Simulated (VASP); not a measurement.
# NiO (P1) in VASP: notebook

The runs below take NiO through single point, with r2SCAN.

All numbers are computed with VASP 6.6.1; they aren't measurements. Logs are shortened: lines on timing, memory, paths and dates and some standing lists are left out, and cuts for length are marked.

## Step 1: The cell of the first run

The typed cell holds 2 atoms: a = 2.899 Å, b = 2.920 Å, c = 2.922 Å, α = 59.89°, β = 59.95°, γ = 59.93°.

## Step 2: Single point, r2SCAN, collinear spin, ferromagnetic start

File POSCAR:

```
NiO
1.0
    0.0095540000      2.0500540000      2.0500170000
    2.0692180000     -0.0005170000      2.0600880000
    2.0707310000      2.0616380000     -0.0020300000
Ni O
1 1
Direct
    0.0121350000      0.0122070000      0.9814330000
    0.4989660000      0.5308610000      0.4812040000
```

File INCAR.step1:

```
PREC = Accurate
ENCUT = 660
ISMEAR = -5
SIGMA = 0.1
LREAL = F
LASPH = T
NELM = 200
ISPIN = 2
MAGMOM = 1.82 0.32
LMAXMIX = 4
NBANDS = 19
GGA = PE
ALGO = Normal
EDIFF = 1E-5
LWAVE = T
LCHARG = F
GGA_COMPAT = F
```

File INCAR.step2:

```
PREC = Accurate
ENCUT = 660
EDIFF = 1E-6
ISMEAR = -5
SIGMA = 0.1
LREAL = F
LASPH = T
NELM = 200
ALGO = Normal
ISIF = 2
LWAVE = F
LCHARG = F
ISPIN = 2
MAGMOM = 1.82 0.32
LORBIT = 11
LMAXMIX = 4
METAGGA = R2SCAN
LMIXTAU = T
NBANDS = 19
ISTART = 1
GGA_COMPAT = F
```

File KPOINTS:

```
regular mesh
0
Gamma
  7 7 7
```

Potentials or basis: VASP PAW PBE potentials, release 64 (Ni, O).

Started as:

```bash
> cat potpaw_PBE.64/Ni/POTCAR potpaw_PBE.64/O/POTCAR > POTCAR
> cp INCAR.step1 INCAR
> mpirun -np 1 vasp_std > vasp.out
> cp INCAR.step2 INCAR
> mpirun -np 1 vasp_std > vasp.out
```

OUTCAR:

```text
PREC = Accurate
   ENCUT = 660
   EDIFF = 1E-6
   ISMEAR = -5
   LREAL = F
   LASPH = T
   NELM = 200
   ISIF = 2
   ISPIN = 2
   LORBIT = 11
   METAGGA = R2SCAN
   ISTART = 1

 ion  position               nearest neighbor table
   1  0.012  0.012  0.981-   2 2.03   2 2.03   2 2.05   2 2.07   2 2.08   2 2.10
   2  0.499  0.531  0.481-   1 2.03   1 2.03   1 2.05   1 2.07   1 2.08   1 2.10

  LATTYP: Found a triclinic cell.
 ALAT       =     5.0426032499
 B/A-ratio  =     0.5749418715
 C/A-ratio  =     0.5783325901
 COS(alpha) =     0.0000197051
 COS(beta)  =     0.2896079414
 COS(gamma) =     0.8651078498

  Lattice vectors:

 A1 = (  -2.0802850000,  -4.1116920000,  -2.0479870000)
 A2 = (  -0.0095540000,  -2.0500540000,  -2.0500170000)
 A3 = (  -0.0015130000,  -2.0621550000,   2.0621180000)

Analysis of symmetry for initial positions (statically):
=====================================================================
 Subroutine PRICEL returns:
 Original cell was already a primitive cell.

 Routine SETGRP: Setting up the symmetry group for a
 triclinic supercell.

 Subroutine GETGRP returns: Found  1 space group operations
 (whereof  1 operations were pure point group operations)
 out of a pool of  2 trial point group operations.

The static configuration has the point symmetry C_1 .

Analysis of symmetry for dynamics (positions and initial velocities):
=====================================================================
 Subroutine PRICEL returns:
 Original cell was already a primitive cell.

 Routine SETGRP: Setting up the symmetry group for a
 triclinic supercell.

 Subroutine GETGRP returns: Found  1 space group operations
 (whereof  1 operations were pure point group operations)
 out of a pool of  2 trial point group operations.

The dynamic configuration has the point symmetry C_1 .

Analysis of structural, dynamic, and magnetic symmetry:
=====================================================================
 Subroutine PRICEL returns:
 Original cell was already a primitive cell.

 Routine SETGRP: Setting up the symmetry group for a
 triclinic supercell.

 Subroutine GETGRP returns: Found  1 space group operations
 (whereof  1 operations were pure point group operations)
 out of a pool of  2 trial point group operations.

The overall configuration has the point symmetry C_1 .

 Subroutine INISYM returns: Found  1 space group operations
 (whereof  1 operations are pure point group operations),
 and found     1 'primitive' translations

----------------------------------------------------------------------------------------

                                     Primitive cell

  volume of cell :      17.4609

  direct lattice vectors                    reciprocal lattice vectors
     0.009554000  2.050054000  2.050017000    -0.243238601  0.244552050  0.244377971
     2.069218000 -0.000517000  2.060088000     0.242287897 -0.243118246  0.241993463
     2.070731000  2.061638000 -0.002030000     0.241932643  0.241812287 -0.242944166

  length of vectors
     2.899203750  2.919867457  2.922033921     0.422718954  0.419965168  0.419555067

  position of ions in fractional coordinates (direct lattice)
     0.012135000  0.012207000  0.981433000
     0.498966000  0.530861000  0.481204000

  ion indices of the primitive-cell ions
   primitive index   ion index
                 1           1
                 2           2

----------------------------------------------------------------------------------------

 KPOINTS: regular mesh

Automatic generation of k-mesh.
 Grid dimensions read from file:
 generate k-points for:    7    7    7

 Generating k-lattice:

  Cartesian coordinates                     Fractional coordinates (reciprocal lattice)
    -0.034748372  0.034936007  0.034911139     0.142857143  0.000000000 -0.000000000
     0.034612557 -0.034731178  0.034570495     0.000000000  0.142857143 -0.000000000
     0.034561806  0.034544612 -0.034706309    -0.000000000 -0.000000000  0.142857143

  Length of vectors
     0.060388422  0.059995024  0.059936438

  Shift w.r.t. Gamma in fractional coordinates (k-lattice)
     0.000000000  0.000000000  0.000000000

 TETIRR: Found   1026 inequivalent tetrahedra from     2058

 Subroutine IBZKPT returns following result:
 ===========================================

 Found    172 irreducible k-points:

 Following reciprocal coordinates:
            Coordinates               Weight
  0.000000  0.000000  0.000000      1.000000
  0.142857 -0.000000 -0.000000      2.000000
  0.285714  0.000000 -0.000000      2.000000
  0.428571 -0.000000 -0.000000      2.000000
  0.000000  0.142857 -0.000000      2.000000
  0.142857  0.142857 -0.000000      2.000000
[... 16 lines left out ...]
 -0.428571  0.428571  0.000000      2.000000
 -0.285714  0.428571  0.000000      2.000000
 [... further k-points ...]
   k-points           NKPTS =    172   k-points in BZ     NKDIM =    172   number of bands    NBANDS=     19
   number of dos      NEDOS =    301   number of ions     NIONS =      2
   total plane-waves  NPLWV =  13824
   dimension x,y,z NGX =    24 NGY =   24 NGZ =   24
   dimension x,y,z NGXF=    48 NGYF=   48 NGZF=   48
   ions per type =               1   1
   NGX,Y,Z   is equivalent  to a cutoff of  13.76, 13.66, 13.65 a.u.
   NGXF,Y,Z  is equivalent  to a cutoff of  27.52, 27.33, 27.31 a.u.
 SYSTEM =  unknown system
   PREC   = accura    normal or accurate (medium, high low for compatibility)
   ISTART =      1    job   : 0-new  1-cont  2-samecut
   ICHARG =      0    charge: 1-file 2-atom 10-const
   ISPIN  =      2    spin polarized calculation?
   LNONCOLLINEAR =      F non collinear calculations
   LSORBIT =      F    spin-orbit coupling
   LASPH  =      T    aspherical Exc in radial PAW
   ENCUT  =  660.0 eV  48.51 Ry    6.96 a.u.   6.07  6.12  6.12*2*pi/ulx,y,z
   NELM   =    200;   NELMIN=  2; NELMDL=  0     # of ELM steps
   EDIFF  = 0.1E-05   stopping-criterion for ELM
   LREAL  =      F    real-space projection
   EDIFFG = 0.1E-04   stopping-criterion for IOM
   NSW    =      0    number of steps for IOM
   IBRION =     -1    ionic relax: 0-MD 1-quasi-New 2-CG
   NFREE  =      0    steps in history (QN), initial steepest desc. (CG)
   ISIF   =      2    stress and relaxation
   ISYM   =      2    0-nonsym 1-usesym 2-fastsym
   POTIM  = 0.5000    time-step for ionic-motion
   TEBEG  =    0.0;   TEEND  =   0.0 temperature during run
   PSTRESS=    0.0 pullay stress
   NELECT =      16.0000    total number of electrons
   NUPDOWN=      -1.0000    fix difference up-down
   EMIN   =  10.00;   EMAX   =-10.00  energy-range for DOS
   EFERMI =   0.00;   METHOD = LEGACY
   ISMEAR =    -5;   SIGMA  =   0.10  broadening in eV -4-tet -1-fermi 0-gaus
   EFERMI_NEDOS =   21; number of points for ismear=-14 and -15
   IALGO  =     38    algorithm
   IMIX   =      4    mixing-type and parameters
     AMIX     =   0.40;   BMIX     =  1.00
     AMIX_MAG =   1.60;   BMIX_MAG =  1.00
  volume/ion in A,a.u.               =       8.73        58.92
  Fermi-wavevector in a.u.,A,eV,Ry     =   1.590107  3.004866 34.401510  2.528440
  Thomas-Fermi vector in A             =   2.688853
   LORBIT       =     11    0 simple, 1 ext, 2 COOP (PROOUT), +10 PAW based schemes
   METAGGA = R2SCAN    functional components
   LHFCALC =     F    Hartree Fock is set to
   AEXX    =    0.0000 exact exchange contribution
   IVDW    =     0    specifies the selected vdW correction
   LEPSILON=     F    determine dielectric tensor
   LRPA    =     F    only Hartree local field effects (RPA)
 spin polarized calculation
 Fermi weights with tetrahedron method with Bloechl corrections
  energy-cutoff  :      660.00
  volume of cell :       17.46
 maximum number of plane-waves:       682
   NGX = 13   NGY = 13   NGZ = 13

 number of electron      16.0000002 magnetization       1.9999117

 Free energy of the ion-electron system (eV)
  ---------------------------------------------------
  ext. energy  EPLUGINS =         0.00000000
  ---------------------------------------------------
  free energy    TOTEN  =       -20.07782064 eV

  energy without entropy =      -20.07782064  energy(sigma->0) =      -20.07782064

 E-fermi :   8.1654     XC(G=0): -13.6796

 val. band max:        8.1571077116   @ k =   0.4286  -0.0000  -0.0000
 cond. band min:       8.8152685247   @ k =   0.0000   0.0000   0.0000
 fundamental gap:      0.6581608131
 Fermi energy:         8.1653760646

 spin component 1

 k-point     1 :       0.0000    0.0000    0.0000
  band No.  band energies     occupation
      1     -13.3675      1.00000
      2       4.0316      1.00000
      3       4.0929      1.00000
      4       4.7918      1.00000
      5       4.8768      1.00000
      6       4.9460      1.00000
[... 11 lines left out ...]
     18      35.4360      0.00000
     19      35.6362      0.00000

 k-point     2 :       0.1429   -0.0000   -0.0000
  band No.  band energies     occupation
      1     -13.1255      1.00000
      2       3.1260      1.00000
      3       3.1784      1.00000
      4       3.4943      1.00000
      5       4.9840      1.00000
      6       4.9937      1.00000
[... 11 lines left out ...]
     18      38.6040      0.00000
     19      38.7838      0.00000

 k-point     3 :       0.2857    0.0000   -0.0000
  band No.  band energies     occupation
      1     -12.5270      1.00000
      2       1.2311      1.00000
      3       2.1793      1.00000
      4       2.2085      1.00000
      5       5.3143      1.00000
      6       5.3176      1.00000
[... 434 lines left out ...]
      1     -11.8405      1.00000
      2       1.0993      1.00000
      3       2.5512      1.00000
      4       2.8436      1.00000
      5       4.6857      1.00000
      6       5.4304      1.00000
[... 11 lines left out ...]
     18      42.3046      0.00000
     19      46.8747      0.00000

 k-point    24 :      -0.2857    0.4286    0.0000
  band No.  band energies     occupation
      1     -11.8150      1.00000
      2       0.8473      1.00000
      3       1.5905      1.00000
      4       2.0545      1.00000
      5       5.0748      1.00000
      6       5.7687      1.00000
[... 11 lines left out ...]
     18      41.4929      0.00000
     19      42.7441      0.00000

 [... further k-points ...]

 spin component 2

 k-point     1 :       0.0000    0.0000    0.0000
  band No.  band energies     occupation
      1     -12.8297      1.00000
      2       5.5903      1.00000
      3       5.6768      1.00000
      4       5.7682      1.00000
      5       5.8759      1.00000
      6       6.0812      1.00000
[... 11 lines left out ...]
     18      36.4881      0.00000
     19      36.6868      0.00000

 k-point     2 :       0.1429   -0.0000   -0.0000
  band No.  band energies     occupation
      1     -12.5749      1.00000
      2       4.0580      1.00000
      3       4.9753      1.00000
      4       4.9943      1.00000
      5       6.1964      1.00000
      6       6.2216      1.00000
[... 11 lines left out ...]
     18      39.5829      0.00000
     19      39.7627      0.00000

 k-point     3 :       0.2857    0.0000   -0.0000
  band No.  band energies     occupation
      1     -11.9414      1.00000
      2       1.7746      1.00000
      3       4.0199      1.00000
      4       4.0371      1.00000
      5       6.5491      1.00000
      6       6.5633      1.00000
[... 434 lines left out ...]
      1     -11.1500      1.00000
      2       1.5511      1.00000
      3       3.2292      1.00000
      4       4.1039      1.00000
      5       5.6746      1.00000
      6       6.9012      1.00000
[... 11 lines left out ...]
     18      43.2920      0.00000
     19      47.2053      0.00000

 k-point    24 :      -0.2857    0.4286    0.0000
  band No.  band energies     occupation
      1     -11.1434      1.00000
      2       1.3308      1.00000
      3       2.4834      1.00000
      4       3.7286      1.00000
      5       6.4111      1.00000
      6       6.8155      1.00000
[... 11 lines left out ...]
     18      42.3612      0.00000
     19      43.4687      0.00000

 [... further k-points ...]

------------------------ aborting loop because EDIFF is reached ----------------------------------------

  FORCE on cell =-STRESS in cart. coord.  units (eV):
  Direction    XX          YY          ZZ          XY          YZ          ZX
  --------------------------------------------------------------------------------------
  -------------------------------------------------------------------------------------
  Total        1.2576711      1.3717927      1.3341789     -0.0430768      0.0524558     -0.0349816
  in kB      115.4016658    125.8732620    122.4218876     -3.9526506      4.8132533     -3.2098472
  external PRESSURE =     121.2322718 kB  Pullay stress =       0.0000000 kB

 VOLUME and BASIS-vectors are now :
 -----------------------------------------------------------------------------
  energy-cutoff  :      660.00
  volume of cell :       17.46
      direct lattice vectors                 reciprocal lattice vectors
     0.009554000  2.050054000  2.050017000    -0.243238601  0.244552050  0.244377971
     2.069218000 -0.000517000  2.060088000     0.242287897 -0.243118246  0.241993463
     2.070731000  2.061638000 -0.002030000     0.241932643  0.241812287 -0.242944166

 POSITION                                       TOTAL-FORCE (eV/Angst)
 -----------------------------------------------------------------------------------
      2.05766      2.04823      0.04803         0.160333     -0.134615      0.055614
      2.09968      2.01470      2.11553        -0.160333      0.134615     -0.055614
 -----------------------------------------------------------------------------------
    total drift:                               -0.005985     -0.006375      0.007517

  FREE ENERGIE OF THE ION-ELECTRON SYSTEM (eV)
  ---------------------------------------------------
  free  energy   TOTEN  =       -20.0778206430 eV

  energy  without entropy=      -20.0778206430  energy(sigma->0) =      -20.07782064

 total charge

# of ion       s       p       d       tot
------------------------------------------
    1        0.352   0.456   8.206   9.015
    2        1.551   3.525   0.000   5.076
--------------------------------------------------
tot          1.904   3.981   8.206  14.091

 magnetization (x)

# of ion       s       p       d       tot
------------------------------------------
    1        0.011   0.013   1.662   1.687
    2        0.030   0.252   0.000   0.282
--------------------------------------------------
tot          0.042   0.265   1.662   1.968
```

It took 5.3 min on 1 thread of Oxide Virtual Turin-like, shared host; peak memory 0.22 GiB.

What came out:

```yaml
Free_energy: -20.0778 eV
Pressure: 12.1 GPa
Largest_force: 0.217 eV/Å
Band_gap_on_the_k_mesh: 0.66 eV (least direct gap 1.91 eV)
Net_moment: 2.00 μB per cell
Site_moments: Ni +1.69; O +0.28 μB
Valence_electrons_inside_the_program's_atomic_spheres: Ni 9.02; O 5.08
```

Forces in eV/Å, atoms in the order of the input:
```
Ni   0.160 -0.135  0.056
O   -0.160  0.135 -0.056
```

Stress tensor (GPa, compression positive):
```
11.54 -0.40 -0.32
-0.40 12.59  0.48
-0.32  0.48 12.24
```

Caveat: the cell stands under pressure; the PAW data sets were made with another functional, which shifts forces and pressure a little; a cell with one magnetic atom can't hold antiferromagnetic order, which such compounds often take. A k mesh can miss the band edges.

## Step 3: Single point, r2SCAN, collinear spin

POSCAR is that of step 2.

File INCAR.step1:

```
PREC     = Accurate       # precision mode
ENCUT    = 660            # plane-wave cutoff, eV
ISMEAR   = -5             # smearing method
SIGMA    = 0.1            # smearing width, eV
LREAL    = False          # projectors in reciprocal space
LASPH    = True           # aspherical terms in the spheres
NELM     = 200            # most SCF steps
ISPIN    = 2              # spin polarisation
MAGMOM   = 0.13 0.13      # initial moments
LMAXMIX  = 4              # l up to which the mixer works
NBANDS   = 19             # bands
GGA      = PE             # functional
ALGO     = Normal         # electronic algorithm
EDIFF    = 1E-5           # SCF threshold, eV
LWAVE    = True           # write WAVECAR
LCHARG   = False          # write CHGCAR
GGA_COMPAT= False
```

File INCAR.step2:

```
PREC     = Accurate       # precision mode
ENCUT    = 660            # plane-wave cutoff, eV
EDIFF    = 1E-6           # SCF threshold, eV
ISMEAR   = -5             # smearing method
SIGMA    = 0.1            # smearing width, eV
LREAL    = False          # projectors in reciprocal space
LASPH    = True           # aspherical terms in the spheres
NELM     = 200            # most SCF steps
ALGO     = Normal         # electronic algorithm
ISIF     = 2              # what is computed and relaxed
LWAVE    = False          # write WAVECAR
LCHARG   = False          # write CHGCAR
ISPIN    = 2              # spin polarisation
MAGMOM   = 0.13 0.13      # initial moments
LORBIT   = 11             # projections on sites
LMAXMIX  = 4              # l up to which the mixer works
METAGGA  = R2SCAN         # meta-GGA
LMIXTAU  = True         
NBANDS   = 19             # bands
ISTART   = 1            
GGA_COMPAT= False
```

File KPOINTS:

```
Automatic mesh
0
Gamma
  7 7 7
```

Potentials or basis: VASP PAW PBE potentials, release 64 (Ni, O).

Started as:

```bash
> cat potpaw_PBE.64/Ni/POTCAR potpaw_PBE.64/O/POTCAR > POTCAR
> cp INCAR.step1 INCAR
> mpirun -np 1 vasp_std > vasp.out
> cp INCAR.step2 INCAR
> mpirun -np 1 vasp_std > vasp.out
```

Wall time 13 min (1 thread of Oxide Virtual Turin-like, shared host); peak memory 0.23 GiB.

The run converged. Its results:

| Item | Value |
| --- | --- |
| Free energy | -19.2678 eV |
| Pressure | -1.9 GPa |
| Largest force | 0.363 eV/Å |
| Band gap on the k mesh | zero (filled and empty bands overlap) |
| Net moment | 0.00 μB per cell |
| Valence electrons inside the program's atomic spheres | Ni 9.14; O 5.00 |

Forces on the atoms (eV/Å):
```
Ni   0.283 -0.210  0.086
O   -0.283  0.210 -0.086
```

Stress tensor (GPa, compression positive):
```
-1.74 -0.24 -0.25
-0.24 -1.77  0.33
-0.25  0.33 -2.13
```

Levels at points of the mesh, in eV from the Fermi level:
Spin up:
```csv
k point,band 6,band 7,band 8,band 9,band 10,band 11
"(0.00, 0.00, 0.00)",-2.37,-2.36,-1.64,-1.62,2.20,18.64
```
Spin down:
```
           k point  band 5  band 6  band 7  band 8  band 9  band 10  band 11  band 12
(0.00, 0.00, 0.00)   -2.44   -2.37   -2.36   -1.66   -1.61     2.20    18.64    19.83
```

Caveat: the k points lie up to 0.38 Å⁻¹ apart, too coarse for converged energies and pressures of a metal; the PAW data sets were made with another functional, which shifts forces and pressure a little; semilocal functionals often make such compounds metallic where correlation or magnetic order opens a gap, which also shifts bond lengths; tetrahedron occupations give inexact forces and stress in metals.
